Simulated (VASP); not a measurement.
# SrSmBr4 (P4/mmm) in VASP: single point with PBE

Aim: the single point of SrSmBr4 with PBE.

All numbers are computed with VASP 6.6.1; they aren't measurements. Logs are shortened: lines on timing, memory, paths and dates and some standing lists are left out, and cuts for length are marked.

**1. The cell of the first run**

Symmetry: P4/mmm, No. 123, tetragonal system. Conventional cell: a = 4.623 Å, b = 4.623 Å, c = 7.800 Å, α = 90.00°, β = 90.00°, γ = 90.00°. Sr (site symmetry 4/mmm) has 10 Br at 3.10 to 3.36 Å within 4.1 Å. Sm (site symmetry 4/mmm) has 10 Br at 3.11 to 3.37 Å within 4.1 Å. Within 2.1 Å of Br (site symmetry 4mm) lie 1 Br at 1.58 Å. Within 2.1 Å of Br (site symmetry 4mm) lie 1 Br at 1.60 Å.

The cell was generated, and may not be a known phase.

**2. Single point, PBE**

INCAR

```
SYSTEM = SrSmBr4
PREC     = Accurate       ! precision mode
ENCUT    = 690            ! plane-wave cutoff, eV
EDIFF    = 1E-6           ! SCF threshold, eV
ISMEAR   = 0              ! smearing method
SIGMA    = 0.1            ! smearing width, eV
LREAL    = .False.        ! projectors in reciprocal space
LASPH    = .True.         ! aspherical terms in the spheres
NELM     = 300            ! most SCF steps
ALGO     = All            ! electronic algorithm
ISIF     = 2              ! what is computed and relaxed
LWAVE    = .False.        ! write WAVECAR
LCHARG   = .False.        ! write CHGCAR
GGA      = PE             ! functional
NBANDS   = 36             ! bands
GGA_COMPAT= .False.      
LMAXMIX  = 6              ! l up to which the mixer works
ISEARCH  = 1            
KPAR     = 4
```

KPOINTS

```
Automatic mesh
0
Gamma
  4 4 2
  0 0 0
```

POSCAR

```
SrSmBr4
1.0
    4.6230858900      0.0000000000      0.0000000000
    0.0000000000      4.6230858900      0.0000000000
    0.0000000000      0.0000000000      7.7996287400
Sr Sm Br
1 1 4
Direct
    0.5000000000      0.5000000000      0.5000000000
    0.0000000000      0.0000000000      0.0000000000
    0.0000000000      0.0000000000      0.6013339800
    0.5000000000      0.5000000000      0.1024750000
    0.5000000000      0.5000000000      0.8975250000
    0.0000000000      0.0000000000      0.3986660200
```

Potentials or basis: VASP PAW PBE potentials, release 64 (Sr_sv, Sm, Br).

Command:

```bash
$ cat potpaw_PBE.64/Sr_sv/POTCAR potpaw_PBE.64/Sm/POTCAR potpaw_PBE.64/Br/POTCAR > POTCAR
$ mpirun -np 4 vasp_std > vasp.out
```

OUTCAR:

```text
SYSTEM = SrSmBr4
   PREC = Accurate
   ENCUT = 690
   EDIFF = 1E-6
   ISMEAR = 0
   LREAL = .False.
   LASPH = .True.
   NELM = 300
   ISIF = 2
   GGA = PE

 ion  position               nearest neighbor table
   1  0.500  0.500  0.500-   4 3.10   5 3.10   3 3.36   6 3.36   3 3.36   6 3.36   3 3.36   6 3.36
                             3 3.36   6 3.36
   2  0.000  0.000  0.000-   3 3.11   6 3.11
   3  0.000  0.000  0.601-   6 1.58   2 3.11   1 3.36   1 3.36   1 3.36   1 3.36
   4  0.500  0.500  0.102-   5 1.60   1 3.10
   5  0.500  0.500  0.898-   4 1.60   1 3.10
   6  0.000  0.000  0.399-   3 1.58   2 3.11   1 3.36   1 3.36   1 3.36   1 3.36

  LATTYP: Found a simple tetragonal cell.
 ALAT       =     4.6230858900
 C/A-ratio  =     1.6871044418

  Lattice vectors:

 A1 = (   4.6230858900,   0.0000000000,   0.0000000000)
 A2 = (   0.0000000000,   4.6230858900,   0.0000000000)
 A3 = (   0.0000000000,   0.0000000000,   7.7996287400)

Analysis of symmetry for initial positions (statically):
=====================================================================
 Subroutine PRICEL returns:
 Original cell was already a primitive cell.

 Routine SETGRP: Setting up the symmetry group for a
 simple tetragonal supercell.

 Subroutine GETGRP returns: Found 16 space group operations
 (whereof 16 operations were pure point group operations)
 out of a pool of 16 trial point group operations.

The static configuration has the point symmetry D_4h.

Analysis of symmetry for dynamics (positions and initial velocities):
=====================================================================
 Subroutine PRICEL returns:
 Original cell was already a primitive cell.

 Routine SETGRP: Setting up the symmetry group for a
 simple tetragonal supercell.

 Subroutine GETGRP returns: Found 16 space group operations
 (whereof 16 operations were pure point group operations)
 out of a pool of 16 trial point group operations.

The dynamic configuration has the point symmetry D_4h.

 Subroutine INISYM returns: Found 16 space group operations
 (whereof 16 operations are pure point group operations),
 and found     1 'primitive' translations

----------------------------------------------------------------------------------------

                                     Primitive cell

  volume of cell :     166.7009

  direct lattice vectors                    reciprocal lattice vectors
     4.623085890  0.000000000  0.000000000     0.216305737  0.000000000  0.000000000
     0.000000000  4.623085890  0.000000000     0.000000000  0.216305737  0.000000000
     0.000000000  0.000000000  7.799628740     0.000000000  0.000000000  0.128211231

  length of vectors
     4.623085890  4.623085890  7.799628740     0.216305737  0.216305737  0.128211231

  position of ions in fractional coordinates (direct lattice)
     0.500000000  0.500000000  0.500000000
     0.000000000  0.000000000  0.000000000
     0.000000000  0.000000000  0.601333980
     0.500000000  0.500000000  0.102475000
     0.500000000  0.500000000  0.897525000
     0.000000000  0.000000000  0.398666020

  ion indices of the primitive-cell ions
   primitive index   ion index
                 1           1
                 2           2
                 3           3
                 4           4
                 5           5
                 6           6

----------------------------------------------------------------------------------------

 KPOINTS: Automatic mesh

Automatic generation of k-mesh.
 Grid dimensions read from file:
 generate k-points for:    4    4    2

 Generating k-lattice:

  Cartesian coordinates                     Fractional coordinates (reciprocal lattice)
     0.054076434  0.000000000  0.000000000     0.250000000  0.000000000  0.000000000
     0.000000000  0.054076434  0.000000000     0.000000000  0.250000000  0.000000000
     0.000000000  0.000000000  0.064105615     0.000000000  0.000000000  0.500000000

  Length of vectors
     0.054076434  0.054076434  0.064105615

  Shift w.r.t. Gamma in fractional coordinates (k-lattice)
     0.000000000  0.000000000  0.000000000

 Subroutine IBZKPT returns following result:
 ===========================================

 Found     12 irreducible k-points:

 Following reciprocal coordinates:
            Coordinates               Weight
  0.000000  0.000000  0.000000      1.000000
  0.250000  0.000000  0.000000      4.000000
  0.500000  0.000000  0.000000      2.000000
  0.250000  0.250000  0.000000      4.000000
  0.500000  0.250000  0.000000      4.000000
  0.500000  0.500000  0.000000      1.000000
  0.000000  0.000000  0.500000      1.000000
  0.250000  0.000000  0.500000      4.000000
  0.500000  0.000000  0.500000      2.000000
  0.250000  0.250000  0.500000      4.000000
  0.500000  0.250000  0.500000      4.000000
  0.500000  0.500000  0.500000      1.000000
   k-points           NKPTS =     12   k-points in BZ     NKDIM =     12   number of bands    NBANDS=     36
   number of dos      NEDOS =    301   number of ions     NIONS =      6
   total plane-waves  NPLWV = 112000
   dimension x,y,z NGX =    40 NGY =   40 NGZ =   70
   dimension x,y,z NGXF=    80 NGYF=   80 NGZF=  140
   ions per type =               1   1   4
   NGX,Y,Z   is equivalent  to a cutoff of  14.38, 14.38, 14.92 a.u.
   NGXF,Y,Z  is equivalent  to a cutoff of  28.77, 28.77, 29.84 a.u.
 SYSTEM =  SrSmBr4
   PREC   = accura    normal or accurate (medium, high low for compatibility)
   ISTART =      0    job   : 0-new  1-cont  2-samecut
   ICHARG =      2    charge: 1-file 2-atom 10-const
   ISPIN  =      1    spin polarized calculation?
   LNONCOLLINEAR =      F non collinear calculations
   LSORBIT =      F    spin-orbit coupling
   LASPH  =      T    aspherical Exc in radial PAW
   ENCUT  =  690.0 eV  50.71 Ry    7.12 a.u.   9.90  9.90 16.71*2*pi/ulx,y,z
   NELM   =    300;   NELMIN=  2; NELMDL= -5     # of ELM steps
   EDIFF  = 0.1E-05   stopping-criterion for ELM
   LREAL  =      F    real-space projection
   EDIFFG = 0.1E-04   stopping-criterion for IOM
   NSW    =      0    number of steps for IOM
   IBRION =     -1    ionic relax: 0-MD 1-quasi-New 2-CG
   NFREE  =      0    steps in history (QN), initial steepest desc. (CG)
   ISIF   =      2    stress and relaxation
   ISYM   =      2    0-nonsym 1-usesym 2-fastsym
   POTIM  = 0.5000    time-step for ionic-motion
   TEBEG  =    0.0;   TEEND  =   0.0 temperature during run
   PSTRESS=    0.0 pullay stress
   NELECT =      54.0000    total number of electrons
   NUPDOWN=      -1.0000    fix difference up-down
   EMIN   =  10.00;   EMAX   =-10.00  energy-range for DOS
   EFERMI =   0.00;   METHOD = LEGACY
   ISMEAR =     0;   SIGMA  =   0.10  broadening in eV -4-tet -1-fermi 0-gaus
   EFERMI_NEDOS =   21; number of points for ismear=-14 and -15
   IALGO  =     58    algorithm
   IMIX   =      4    mixing-type and parameters
     AMIX     =   0.40;   BMIX     =  1.00
     AMIX_MAG =   1.60;   BMIX_MAG =  1.00
  volume/ion in A,a.u.               =      27.78       187.49
  Fermi-wavevector in a.u.,A,eV,Ry     =   1.124329  2.124674 17.199342  1.264116
  Thomas-Fermi vector in A             =   2.261000
   LORBIT       =      0    0 simple, 1 ext, 2 COOP (PROOUT), +10 PAW based schemes
   GGA     = PE    functional components
   LHFCALC =     F    Hartree Fock is set to
   AEXX    =    0.0000 exact exchange contribution
   IVDW    =     0    specifies the selected vdW correction
   LEPSILON=     F    determine dielectric tensor
   LRPA    =     F    only Hartree local field effects (RPA)
 non-spin polarized calculation
 Gauss-broadening in eV      SIGMA  =   0.10
  energy-cutoff  :      690.00
  volume of cell :      166.70
 maximum number of plane-waves:      6896
 NGX is ok and might be reduce to    40
   NGX = 19   NGY = 19   NGZ = 33

 number of electron      54.0000004 magnetization

 Free energy of the ion-electron system (eV)
  ---------------------------------------------------
  ext. energy  EPLUGINS =         0.00000000
  ---------------------------------------------------
  free energy    TOTEN  =        18.21561104 eV

  energy without entropy =       18.39962194  energy(sigma->0) =       18.30761649

 E-fermi :   5.6091     XC(G=0):  -9.2442

 val. band max:        5.6106795997   @ k =   0.5000   0.0000   0.0000
 cond. band min:       5.6163763667   @ k =   0.5000   0.2500   0.5000
 fundamental gap:      0.0056967670
 Fermi energy:         5.6090761660

 k-point     1 :       0.0000    0.0000    0.0000
  band No.  band energies     occupation
      1     -34.5845      2.00000
      2     -31.5154      2.00000
      3     -21.1720      2.00000
      4     -20.9022      2.00000
      5     -14.6260      2.00000
      6     -14.4706      2.00000
[... 28 lines left out ...]
     35       6.7476      0.00000
     36       6.8911      0.00000

 k-point     2 :       0.2500    0.0000    0.0000
  band No.  band energies     occupation
      1     -34.5836      2.00000
      2     -31.5140      2.00000
      3     -21.1752      2.00000
      4     -20.9081      2.00000
      5     -14.6156      2.00000
      6     -14.4649      2.00000
[... 28 lines left out ...]
     35       7.0355      0.00000
     36       7.4263      0.00000

 k-point     3 :       0.5000    0.0000    0.0000
  band No.  band energies     occupation
      1     -34.5826      2.00000
      2     -31.5127      2.00000
      3     -21.1784      2.00000
      4     -20.9141      2.00000
      5     -14.6052      2.00000
      6     -14.4589      2.00000
[... 28 lines left out ...]
     35       7.3832      0.00000
     36       7.5646      0.00000
[... 274 lines left out ...]
 k-point    11 :       0.5000    0.2500    0.5000
  band No.  band energies     occupation
      1     -34.5818      2.00000
      2     -31.5117      2.00000
      3     -21.1715      2.00000
      4     -20.9044      2.00000
      5     -14.5660      2.00000
      6     -14.4974      2.00000
[... 28 lines left out ...]
     35       7.0396      0.00000
     36       7.4206      0.00000

 k-point    12 :       0.5000    0.5000    0.5000
  band No.  band energies     occupation
      1     -34.5810      2.00000
      2     -31.5107      2.00000
      3     -21.1628      2.00000
      4     -20.8931      2.00000
      5     -14.5625      2.00000
      6     -14.5358      2.00000
[... 28 lines left out ...]
     35       7.0821      0.00000
     36       7.7303      0.00000

------------------------ aborting loop because EDIFF is reached ----------------------------------------

  FORCE on cell =-STRESS in cart. coord.  units (eV):
  Direction    XX          YY          ZZ          XY          YZ          ZX
  --------------------------------------------------------------------------------------
  -------------------------------------------------------------------------------------
  Total        3.2769335      3.2769335    205.9603023      0.0000000      0.0000000      0.0000000
  in kB       31.4949092     31.4949092   1979.5033814      0.0000000      0.0000000      0.0000000
  external PRESSURE =     680.8310666 kB  Pullay stress =       0.0000000 kB

 VOLUME and BASIS-vectors are now :
 -----------------------------------------------------------------------------
  energy-cutoff  :      690.00
  volume of cell :      166.70
      direct lattice vectors                 reciprocal lattice vectors
     4.623085890  0.000000000  0.000000000     0.216305737  0.000000000  0.000000000
     0.000000000  4.623085890  0.000000000     0.000000000  0.216305737  0.000000000
     0.000000000  0.000000000  7.799628740     0.000000000  0.000000000  0.128211231

 POSITION                                       TOTAL-FORCE (eV/Angst)
 -----------------------------------------------------------------------------------
      2.31154      2.31154      3.89981         0.000000      0.000000      0.000000
      0.00000      0.00000      0.00000         0.000000      0.000000      0.000000
      0.00000      0.00000      4.69018        -0.000000      0.000000     64.943338
      2.31154      2.31154      0.79927         0.000000     -0.000000     59.229905
      2.31154      2.31154      7.00036         0.000000      0.000000    -59.229905
      0.00000      0.00000      3.10945         0.000000      0.000000    -64.943338
 -----------------------------------------------------------------------------------
    total drift:                                0.000000     -0.000000     -0.000000

  FREE ENERGIE OF THE ION-ELECTRON SYSTEM (eV)
  ---------------------------------------------------
  free  energy   TOTEN  =        18.2156110383 eV

  energy  without entropy=       18.3996597993  energy(sigma->0) =       18.30763542
```

It took 10 min on 4 MPI ranks of Intel Xeon Platinum 8259CL at 2.50GHz (Skylake/Cascade Lake), shared host; peak memory 0.48 GiB.

What came out:

```yaml
Free_energy: 18.2156 eV
Pressure: 68.1 GPa
Largest_force: 64.943 eV/Å
Band_gap_on_the_k_mesh: zero (bands 27 and 28 overlap by 0.16 eV)
```

Forces in eV/Å, atoms in the order of the input:
```
Sr    0.000   0.000   0.000
Sm    0.000   0.000   0.000
Br    0.000   0.000  64.943
Br    0.000   0.000  59.230
Br    0.000   0.000 -59.230
Br    0.000   0.000 -64.943
```

Caveat: the k points lie up to 0.40 Å⁻¹ apart; atoms lie so close that the PAW spheres overlap strongly, which falsifies energies and pressures; spin-orbit coupling is left out, which moves the levels of the heavy elements; the run has no spin polarisation; semilocal functionals describe open f shells poorly, which spoils levels, moments and volumes; forces of over 1 eV/Å act on the atoms, so gaps and moduli don't describe the material at rest.
